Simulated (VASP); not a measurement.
# In (Im-3m) in VASP: a series of runs, part 2 of 2

VASP 6.6.1. Earlier steps stand in the parts before.

## Step 3: Relaxation of cell and atoms, LDA, non-collinear spin, zero start, spin-orbit coupling

This run uses another cell than the first one, of 26.60 Å³/atom.

INCAR

```
PREC     = Accurate       # precision mode
ENCUT    = 600            # plane-wave cutoff, eV
EDIFF    = 1E-6           # SCF threshold, eV
ISMEAR   = 1              # smearing method
SIGMA    = 0.0963         # smearing width, eV
LREAL    = False          # projectors in reciprocal space
LASPH    = True           # aspherical terms in the spheres
NELM     = 150            # most SCF steps
ALGO     = Normal         # electronic algorithm
ISIF     = 3              # what is computed and relaxed
LWAVE    = False          # write WAVECAR
LCHARG   = False          # write CHGCAR
MAGMOM   = 0 0 0          # initial moments
LORBIT   = 11             # projections on sites
LSORBIT  = True           # spin-orbit coupling
GGA_COMPAT= False        
LORBMOM  = True         
GGA      = CA             # functional
IBRION   = 2              # ionic algorithm
NSW      = 100            # ionic steps
EDIFFG   = -0.01          # ionic threshold
```

KPOINTS

```
Automatic mesh
0
Gamma
  10 10 10
```

POSCAR

```
In
1.0
   -1.8803890000      1.8803890000      1.8803890000
    1.8803890000     -1.8803890000      1.8803890000
    1.8803890000      1.8803890000     -1.8803890000
In
1
Direct
    0.0000000000      0.0000000000      0.0000000000
```

Potentials or basis: VASP PAW LDA potentials, release 64 (In_d).

Run with:

```console
$ cat potpaw_LDA.64/In_d/POTCAR > POTCAR
$ mpirun -np 1 vasp_ncl > vasp.out
```

OUTCAR:

```text
PREC = Accurate
   ENCUT = 600
   EDIFF = 1E-6
   ISMEAR = 1
   LREAL = False
   LASPH = True
   NELM = 150
   ISIF = 3
   LORBIT = 11
   LSORBIT = True
   GGA = CA
   IBRION = 2
   NSW = 100
   EDIFFG = -0.01

 ion  position               nearest neighbor table
   1  0.000  0.000  0.000-

  LATTYP: Found a body centered cubic cell.
 ALAT       =     3.7607780000

  Lattice vectors:

 A1 = (  -1.8803890000,   1.8803890000,   1.8803890000)
 A2 = (   1.8803890000,  -1.8803890000,   1.8803890000)
 A3 = (   1.8803890000,   1.8803890000,  -1.8803890000)

Analysis of symmetry for initial positions (statically):
=====================================================================
 Subroutine PRICEL returns:
 Original cell was already a primitive cell.

 Routine SETGRP: Setting up the symmetry group for a
 body centered cubic supercell.

 Subroutine GETGRP returns: Found 48 space group operations
 (whereof 48 operations were pure point group operations)
 out of a pool of 48 trial point group operations.

The static configuration has the point symmetry O_h .

Analysis of symmetry for dynamics (positions and initial velocities):
=====================================================================
 Subroutine PRICEL returns:
 Original cell was already a primitive cell.

 Routine SETGRP: Setting up the symmetry group for a
 body centered cubic supercell.

 Subroutine GETGRP returns: Found 48 space group operations
 (whereof 48 operations were pure point group operations)
 out of a pool of 48 trial point group operations.

The dynamic configuration has the point symmetry O_h .

Analysis of structural, dynamic, and magnetic symmetry:
=====================================================================
 Subroutine PRICEL returns:
 Original cell was already a primitive cell.

[... 329 lines left out ...]
 cond. band min:       7.7834433405   @ k =   0.2000   0.2000   0.2000
 fundamental gap:      0.0310567505
 Fermi energy:         7.7755706794

 k-point     1 :       0.0000    0.0000    0.0000
  band No.  band energies     occupation
      1      -7.2337      1.00000
      2      -7.2337      1.00000
      3      -7.2337      1.00000
      4      -7.2337      1.00000
      5      -6.4893      1.00000
      6      -6.4893      1.00000
[... 541 lines left out ...]
     19      19.2076      0.00000
     20      19.2076      0.00000

 [... further k-points ...]

------------------------ aborting loop because EDIFF is reached ----------------------------------------

  FORCE on cell =-STRESS in cart. coord.  units (eV):
  Direction    XX          YY          ZZ          XY          YZ          ZX
  --------------------------------------------------------------------------------------
  -------------------------------------------------------------------------------------
  Total       -0.0029401     -0.0029401     -0.0029401      0.0000000     -0.0000000     -0.0000000
  in kB       -0.1899862     -0.1899862     -0.1899862      0.0000000     -0.0000000     -0.0000000
  external PRESSURE =      -0.1899862 kB  Pullay stress =       0.0000000 kB
[... 16 lines left out ...]
  FREE ENERGIE OF THE ION-ELECTRON SYSTEM (eV)
  ---------------------------------------------------
  free  energy   TOTEN  =        -3.2426440259 eV

  energy  without entropy=       -3.2410490099  energy(sigma->0) =       -3.24211235

 reached required accuracy - stopping structural energy minimisation

 orbital moment (x)

 # of ion     p       d       tot
 ----------------------------------------
  1        -0.000  -0.000  -0.000
 ----------------------------------------
           -0.000  -0.000  -0.000

 orbital moment (y)

 # of ion     p       d       tot
 ----------------------------------------
  1         0.000  -0.000  -0.000
 ----------------------------------------
            0.000  -0.000  -0.000

 orbital moment (z)

 # of ion     p       d       tot
 ----------------------------------------
  1         0.000  -0.000  -0.000
 ----------------------------------------
            0.000  -0.000  -0.000

 Spin-Orbit-Coupling matrix elements

 Ion:    1  E_soc:     -0.0731273
 l=   1
     0.0000000    -0.0055895    -0.0055895
    -0.0055895     0.0000000    -0.0055895
    -0.0055895    -0.0055895     0.0000000
 l=   2
     0.0000000    -0.0013067     0.0000000    -0.0013067    -0.0052916
    -0.0013067     0.0000000    -0.0039687    -0.0013067    -0.0013229
     0.0000000    -0.0039687     0.0000000    -0.0039687     0.0000000
    -0.0013067    -0.0013067    -0.0039687     0.0000000    -0.0013229
    -0.0052916    -0.0013229     0.0000000    -0.0013229     0.0000000
 l=   3
     0.0000000     0.0000000     0.0000000     0.0000000     0.0000000     0.0000000     0.0000000
     0.0000000     0.0000000     0.0000000     0.0000000     0.0000000     0.0000000     0.0000000
     0.0000000     0.0000000     0.0000000     0.0000000     0.0000000     0.0000000     0.0000000
     0.0000000     0.0000000     0.0000000     0.0000000     0.0000000     0.0000000     0.0000000
     0.0000000     0.0000000     0.0000000     0.0000000     0.0000000     0.0000000     0.0000000
     0.0000000     0.0000000     0.0000000     0.0000000     0.0000000     0.0000000     0.0000000
     0.0000000     0.0000000     0.0000000     0.0000000     0.0000000     0.0000000     0.0000000

 total charge

# of ion       s       p       d       tot
------------------------------------------
    1        1.019   0.526   9.851  11.396

 magnetization (x)

# of ion       s       p       d       tot
------------------------------------------
    1        0.000   0.000   0.000   0.000

 magnetization (y)

# of ion       s       p       d       tot
------------------------------------------
    1        0.000   0.000  -0.000   0.000

 magnetization (z)

# of ion       s       p       d       tot
------------------------------------------
    1       -0.000  -0.000   0.000  -0.000
```

CONTCAR:

```text
In
   1.00000000000000
    -1.8369528460010169    1.8369528460010169    1.8369528460010169
     1.8369528460010169   -1.8369528460010169    1.8369528460010169
     1.8369528460010169    1.8369528460010169   -1.8369528460010169
  In
     1
Direct
     0.0000000000000000    0.0000000000000000    0.0000000000000000

  0.00000000E+00  0.00000000E+00  0.00000000E+00
```

Run time: 99 s. Hardware: 1 thread of Intel Xeon 6975P-C (Granite Rapids), shared host; peak memory 0.23 GiB.

What came out:

```yaml
Free_energy: -3.2426 eV
Relaxed_volume: 24.79 Å³/atom
Relaxed_cell: a = 3.182 Å, b = 3.182 Å, c = 3.182 Å, α = 109.47°, β = 109.47°, γ = 109.47°
Space_group_after_relaxing_to_0.1_Å: Im-3m (No. 229)
Energy_gained_by_relaxing: 15.9 meV/atom
Ionic_steps: 5
Pressure_after_relaxing: 0.0 GPa
Net_moment: 0.00 μB per cell
Valence_electrons_inside_the_program's_atomic_spheres: In 11.40
```

Step by step:
```csv
step,energy change (eV),largest force (eV/Å),pressure (GPa),volume (Å³)
1,0.0000,0.0000,-2.63,26.60
2,-0.0157,0.0000,-0.22,24.95
3,-0.0159,0.0000,-0.08,24.84
4,-0.0157,0.0000,0.35,24.61
5,-0.0159,0.0000,-0.02,24.79
```

Final structure:
```cif
data_structure
_symmetry_space_group_name_H-M 'P 1'
_symmetry_Int_Tables_number 1
_cell_length_a 3.1817
_cell_length_b 3.1817
_cell_length_c 3.1817
_cell_angle_alpha 109.471
_cell_angle_beta 109.471
_cell_angle_gamma 109.471
_cell_volume 24.79
loop_
_atom_site_label
_atom_site_type_symbol
_atom_site_fract_x
_atom_site_fract_y
_atom_site_fract_z
_atom_site_occupancy
In1 In 0.00000 0.00000 0.00000 1
```

Moments on the atoms (μB; x, y, z):
```
In  0.00 0.00 0.00
```
